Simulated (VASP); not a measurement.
# TiGa4Se (F-43m) in VASP: relaxation of cell and atoms with PBE

Aim: the relaxation of cell and atoms of TiGa4Se with PBE.

Program: VASP 6.6.1. These are calculated values, not measurements. Logs are shortened: lines on timing, memory, paths and dates and some standing lists are left out, and cuts for length are marked.

**1. The cell of the first run**

It takes space group F-43m (No. 216, cubic). Conventional cell: a = 7.763 Å, b = 7.763 Å, c = 7.763 Å, α = 90.00°, β = 90.00°, γ = 90.00°. Ti (site symmetry -43m) has 12 Ga at 3.22 Å and 4 Se at 3.36 Å within 4.2 Å. Ga (site symmetry 3m) has 6 Ga at 2.71 to 2.77 Å and 3 Ti at 3.22 Å and 3 Se at 3.22 Å within 3.6 Å. Se (site symmetry -43m) has 12 Ga at 3.22 Å and 4 Ti at 3.36 Å within 4.2 Å.

The cell was generated, and may not be a known phase.

**2. Relaxation of cell and atoms, PBE, collinear spin**

INCAR reads:

```
SYSTEM = TiGa4Se
PREC     = Accurate       ! precision mode
ENCUT    = 500            ! plane-wave cutoff, eV
EDIFF    = 1E-7           ! SCF threshold, eV
ISMEAR   = 0              ! smearing method
SIGMA    = 0.1            ! smearing width, eV
LREAL    = .FALSE.        ! projectors in reciprocal space
LASPH    = .TRUE.         ! aspherical terms in the spheres
NELM     = 200            ! most SCF steps
ALGO     = Normal         ! electronic algorithm
ISIF     = 3              ! what is computed and relaxed
LWAVE    = .FALSE.        ! write WAVECAR
LCHARG   = .FALSE.        ! write CHGCAR
ISPIN    = 2              ! spin polarisation
MAGMOM   = 1 0 0 0 0 0    ! initial moments
LORBIT   = 11             ! projections on sites
LMAXMIX  = 4              ! l up to which the mixer works
GGA      = PE             ! functional
IBRION   = 2              ! ionic algorithm
NSW      = 90             ! ionic steps
EDIFFG   = -0.04          ! ionic threshold
GGA_COMPAT= .FALSE.      
NELMIN   = 4
```

KPOINTS reads:

```
regular mesh
0
G
  4 4 4
  0 0 0
```

POSCAR reads:

```
TiGa4Se
1.0
    0.0000000000      3.8814846400      3.8814846400
    3.8814846400      0.0000000000      3.8814846400
    3.8814846400      3.8814846400      0.0000000000
Ti Ga Se
1 4 1
Direct
    0.0000000000      0.0000000000      0.0000000000
    0.1209380600      0.6263539800      0.6263539800
    0.6263539800      0.6263539800      0.6263539800
    0.6263539800      0.6263539800      0.1209380600
    0.6263539800      0.1209380600      0.6263539800
    0.2500000000      0.2500000000      0.2500000000
```

Potentials or basis: VASP PAW PBE potentials, release 64 (Ti_sv, Ga_d, Se).

Launch:

```
> cat potpaw_PBE.64/Ti_sv/POTCAR potpaw_PBE.64/Ga_d/POTCAR potpaw_PBE.64/Se/POTCAR > POTCAR
> mpirun -np 1 vasp_std > vasp.out
```

OUTCAR:

```text
SYSTEM = TiGa4Se
   PREC = Accurate
   ENCUT = 500
   EDIFF = 1E-7
   ISMEAR = 0
   LREAL = .FALSE.
   LASPH = .TRUE.
   NELM = 200
   ISIF = 3
   ISPIN = 2
   LORBIT = 11
   GGA = PE
   IBRION = 2
   NSW = 90
   EDIFFG = -0.04
   NELMIN = 4

 ion  position               nearest neighbor table
   1  0.000  0.000  0.000-
   2  0.121  0.626  0.626-   3 2.71   4 2.71   5 2.71   3 2.77   4 2.77   5 2.77
   3  0.626  0.626  0.626-   2 2.71   4 2.71   5 2.71   4 2.77   5 2.77   2 2.77
   4  0.626  0.626  0.121-   2 2.71   3 2.71   5 2.71   3 2.77   5 2.77   2 2.77
   5  0.626  0.121  0.626-   2 2.71   3 2.71   4 2.71   4 2.77   3 2.77   2 2.77
   6  0.250  0.250  0.250-

  LATTYP: Found a face centered cubic cell.
 ALAT       =     7.7629692800

  Lattice vectors:

 A1 = (   0.0000000000,   3.8814846400,   3.8814846400)
 A2 = (   3.8814846400,   0.0000000000,   3.8814846400)
 A3 = (   3.8814846400,   3.8814846400,   0.0000000000)

Analysis of symmetry for initial positions (statically):
=====================================================================
 Subroutine PRICEL returns:
 Original cell was already a primitive cell.

 Routine SETGRP: Setting up the symmetry group for a
 face centered cubic supercell.

 Subroutine GETGRP returns: Found 24 space group operations
 (whereof 24 operations were pure point group operations)
 out of a pool of 48 trial point group operations.

The static configuration has the point symmetry T_d .

Analysis of symmetry for dynamics (positions and initial velocities):
=====================================================================
 Subroutine PRICEL returns:
 Original cell was already a primitive cell.

 Routine SETGRP: Setting up the symmetry group for a
 face centered cubic supercell.

 Subroutine GETGRP returns: Found 24 space group operations
 (whereof 24 operations were pure point group operations)
 out of a pool of 48 trial point group operations.

The dynamic configuration has the point symmetry T_d .

Analysis of structural, dynamic, and magnetic symmetry:
=====================================================================
 Subroutine PRICEL returns:
 Original cell was already a primitive cell.

 Routine SETGRP: Setting up the symmetry group for a
 face centered cubic supercell.

 Subroutine GETGRP returns: Found 24 space group operations
 (whereof 24 operations were pure point group operations)
 out of a pool of 48 trial point group operations.

The overall configuration has the point symmetry T_d .

 Subroutine INISYM returns: Found 24 space group operations
 (whereof 24 operations are pure point group operations),
 and found     1 'primitive' translations

----------------------------------------------------------------------------------------

                                     Primitive cell

  volume of cell :     116.9563

  direct lattice vectors                    reciprocal lattice vectors
     0.000000000  3.881484640  3.881484640    -0.128816689  0.128816689  0.128816689
     3.881484640  0.000000000  3.881484640     0.128816689 -0.128816689  0.128816689
     3.881484640  3.881484640  0.000000000     0.128816689  0.128816689 -0.128816689

  length of vectors
     5.489248220  5.489248220  5.489248220     0.223117050  0.223117050  0.223117050

  position of ions in fractional coordinates (direct lattice)
     0.000000000  0.000000000  0.000000000
     0.120938060  0.626353980  0.626353980
     0.626353980  0.626353980  0.626353980
     0.626353980  0.626353980  0.120938060
     0.626353980  0.120938060  0.626353980
     0.250000000  0.250000000  0.250000000

[... 103 lines left out ...]

 number of electron      70.0000015 magnetization       0.0010095

 Free energy of the ion-electron system (eV)
  ---------------------------------------------------
  ext. energy  EPLUGINS =         0.00000000
  ---------------------------------------------------
  free energy    TOTEN  =       -22.65769382 eV

  energy without entropy =      -22.62825708  energy(sigma->0) =      -22.64297545

------------------------ aborting loop because EDIFF is reached ----------------------------------------

  FORCE on cell =-STRESS in cart. coord.  units (eV):
  Direction    XX          YY          ZZ          XY          YZ          ZX
  --------------------------------------------------------------------------------------
  -------------------------------------------------------------------------------------
  Total       -3.9298410     -3.9298410     -3.9298410      0.0000000      0.0000000      0.0000000
  in kB      -53.8346573    -53.8346573    -53.8346573      0.0000000      0.0000000      0.0000000
  external PRESSURE =     -53.8346573 kB  Pullay stress =       0.0000000 kB

 VOLUME and BASIS-vectors are now :
 -----------------------------------------------------------------------------
  energy-cutoff  :      500.00
  volume of cell :      116.96
      direct lattice vectors                 reciprocal lattice vectors
     0.000000000  3.881484640  3.881484640    -0.128816689  0.128816689  0.128816689
     3.881484640  0.000000000  3.881484640     0.128816689 -0.128816689  0.128816689
     3.881484640  3.881484640  0.000000000     0.128816689  0.128816689 -0.128816689

 POSITION                                       TOTAL-FORCE (eV/Angst)
 -----------------------------------------------------------------------------------
      0.00000      0.00000      0.00000         0.000000      0.000000      0.000000
      4.86237      2.90060      2.90060         0.024108     -0.024108     -0.024108
      4.86237      4.86237      4.86237         0.024108      0.024108      0.024108
      2.90060      2.90060      4.86237        -0.024108     -0.024108      0.024108
      2.90060      4.86237      2.90060        -0.024108      0.024108     -0.024108
      1.94074      1.94074      1.94074         0.000000      0.000000      0.000000
 -----------------------------------------------------------------------------------
    total drift:                               -0.000001     -0.000001     -0.000002

  FREE ENERGIE OF THE ION-ELECTRON SYSTEM (eV)
  ---------------------------------------------------
  free  energy   TOTEN  =       -22.6576938194 eV

  energy  without entropy=      -22.6282570805  energy(sigma->0) =      -22.64297545

--------------------------------------- Ionic step        2  -------------------------------------------

 number of electron      70.0000008 magnetization       0.0000556

 Free energy of the ion-electron system (eV)
  ---------------------------------------------------
  ext. energy  EPLUGINS =         0.00000000
  ---------------------------------------------------
  free energy    TOTEN  =       -22.84652349 eV

  energy without entropy =      -22.82082857  energy(sigma->0) =      -22.83367603

 E-fermi :   6.6033     XC(G=0): -11.3131

 val. band max:        6.5949784463   @ k =   0.5000   0.2500   0.0000
 cond. band min:       6.7205576587   @ k =   0.5000   0.5000   0.0000
 fundamental gap:      0.1255792124
 Fermi energy:         6.6032973078

 spin component 1

 k-point     1 :       0.0000    0.0000    0.0000
  band No.  band energies     occupation
      1     -50.7970      1.00000
      2     -27.0433      1.00000
      3     -27.0433      1.00000
      4     -27.0433      1.00000
      5      -8.7882      1.00000
      6      -8.5428      1.00000
[... 357 lines left out ...]
     42      10.7557      0.00000
     43      10.8075      0.00000
 Fermi energy:         6.6032973078

 spin component 2

 k-point     1 :       0.0000    0.0000    0.0000
  band No.  band energies     occupation
      1     -50.7969      1.00000
      2     -27.0432      1.00000
      3     -27.0432      1.00000
      4     -27.0432      1.00000
      5      -8.7882      1.00000
      6      -8.5428      1.00000
[... 357 lines left out ...]
     42      10.7557      0.00000
     43      10.8075      0.00000

------------------------ aborting loop because EDIFF is reached ----------------------------------------

  FORCE on cell =-STRESS in cart. coord.  units (eV):
  Direction    XX          YY          ZZ          XY          YZ          ZX
  --------------------------------------------------------------------------------------
  -------------------------------------------------------------------------------------
  Total        0.2123091      0.2123091      0.2123091     -0.0000000     -0.0000000     -0.0000000
  in kB        3.2024921      3.2024921      3.2024921     -0.0000000     -0.0000000     -0.0000000
  external PRESSURE =       3.2024921 kB  Pullay stress =       0.0000000 kB

 VOLUME and BASIS-vectors are now :
 -----------------------------------------------------------------------------
  energy-cutoff  :      500.00
  volume of cell :      106.22
      direct lattice vectors                 reciprocal lattice vectors
    -0.000000000  3.758838807  3.758838807    -0.133019804  0.133019804  0.133019804
     3.758838807  0.000000000  3.758838807     0.133019804 -0.133019804  0.133019804
     3.758838807  3.758838807  0.000000000     0.133019804  0.133019804 -0.133019804

 POSITION                                       TOTAL-FORCE (eV/Angst)
 -----------------------------------------------------------------------------------
      3.75884      0.00000      3.75884         0.000000      0.000000      0.000000
      4.70985      2.80782      2.80782        -0.020901      0.020901      0.020901
      4.70985      4.70985      4.70985        -0.020901     -0.020901     -0.020901
      2.80782      2.80782      4.70985         0.020901      0.020901     -0.020901
      2.80782      4.70985      2.80782         0.020901     -0.020901      0.020901
      1.87942      1.87942      1.87942         0.000000      0.000000      0.000000
 -----------------------------------------------------------------------------------
    total drift:                                0.000003      0.000003      0.000003

  FREE ENERGIE OF THE ION-ELECTRON SYSTEM (eV)
  ---------------------------------------------------
  free  energy   TOTEN  =       -22.8465234941 eV

  energy  without entropy=      -22.8208285668  energy(sigma->0) =      -22.83367603

 reached required accuracy - stopping structural energy minimisation

 total charge

# of ion       s       p       d       tot
------------------------------------------
    1        2.116   6.040   1.864  10.020
    2        0.963   0.698   9.986  11.647
    3        0.963   0.698   9.986  11.647
    4        0.963   0.698   9.986  11.647
    5        0.963   0.698   9.986  11.647
    6        1.517   2.146   0.049   3.711
--------------------------------------------------
tot          7.483  10.979  41.857  60.319

 magnetization (x)

# of ion       s       p       d       tot
------------------------------------------
    1        0.000   0.000   0.000   0.000
    2       -0.000   0.000   0.000   0.000
    3       -0.000   0.000   0.000   0.000
    4       -0.000   0.000   0.000   0.000
    5       -0.000   0.000   0.000   0.000
    6        0.000   0.000   0.000   0.000
--------------------------------------------------
tot         -0.000   0.000   0.000   0.000
```

It took 5.7 min on 1 thread of AMD EPYC 9755, shared host; peak memory 0.29 GiB.

Results:

```
Free energy                                           : -22.8465 eV
Relaxed volume                                        : 17.70 Å³/atom
Relaxed cell                                          : a = 5.316 Å, b = 5.316 Å, c = 5.316 Å, α = 60.00°, β = 60.00°, γ = 60.00°
Space group after relaxing (to 0.1 Å)                 : F-43m (No. 216)
Energy gained by relaxing                             : 31.5 meV/atom
Ionic steps                                           : 2
Pressure after relaxing                               : 0.3 GPa
Largest force after relaxing                          : 0.036 eV/Å
Band gap on the k mesh                                : zero (filled and empty bands overlap)
Net moment                                            : 0.00 μB per cell
Valence electrons inside the program's atomic spheres : Ti 10.02; Ga 11.65; Se 3.71
```

Forces on the atoms (eV/Å):
```
Ti   0.000  0.000  0.000
Ga  -0.021  0.021  0.021
Ga  -0.021 -0.021 -0.021
Ga   0.021  0.021 -0.021
Ga   0.021 -0.021  0.021
Se   0.000  0.000  0.000
```

Step by step:
```csv
step,energy change (eV),largest force (eV/Å),pressure (GPa),volume (Å³)
1,0.0000,0.0418,-5.38,116.96
2,-0.1888,0.0362,0.32,106.22
```

Final structure:
```cif
data_structure
_symmetry_space_group_name_H-M 'P 1'
_symmetry_Int_Tables_number 1
_cell_length_a 5.3158
_cell_length_b 5.3158
_cell_length_c 5.3158
_cell_angle_alpha 60.000
_cell_angle_beta 60.000
_cell_angle_gamma 60.000
_cell_volume 106.22
loop_
_atom_site_label
_atom_site_type_symbol
_atom_site_fract_x
_atom_site_fract_y
_atom_site_fract_z
_atom_site_occupancy
Ti1 Ti 0.00000 0.00000 0.00000 1
Ga1 Ga 0.12049 0.62650 0.62650 1
Ga2 Ga 0.62650 0.62650 0.62650 1
Ga3 Ga 0.62650 0.62650 0.12049 1
Ga4 Ga 0.62650 0.12049 0.62650 1
Se1 Se 0.25000 0.25000 0.25000 1
```

Levels at points of the mesh, in eV from the Fermi level:
Spin up:
```csv
k point,band 33,band 34,band 35,band 36,band 37,band 38
"(0.00, 0.00, 0.00)",-2.72,-1.43,-1.43,-0.51,-0.51,-0.51
"(0.50, 0.00, 0.00)",-0.67,-0.63,-0.63,0.85,1.39,1.39
"(0.50, 0.50, 0.00)",-0.88,-0.19,0.12,0.68,1.05,1.05
```
Spin down:
```csv
k point,band 33,band 34,band 35,band 36,band 37,band 38
"(0.00, 0.00, 0.00)",-2.72,-1.43,-1.43,-0.51,-0.51,-0.51
"(0.50, 0.00, 0.00)",-0.67,-0.63,-0.63,0.85,1.39,1.39
"(0.50, 0.50, 0.00)",-0.88,-0.19,0.12,0.68,1.05,1.05
```

The gap in the log of VASP goes by the Fermi energy; the results here count the filled bands.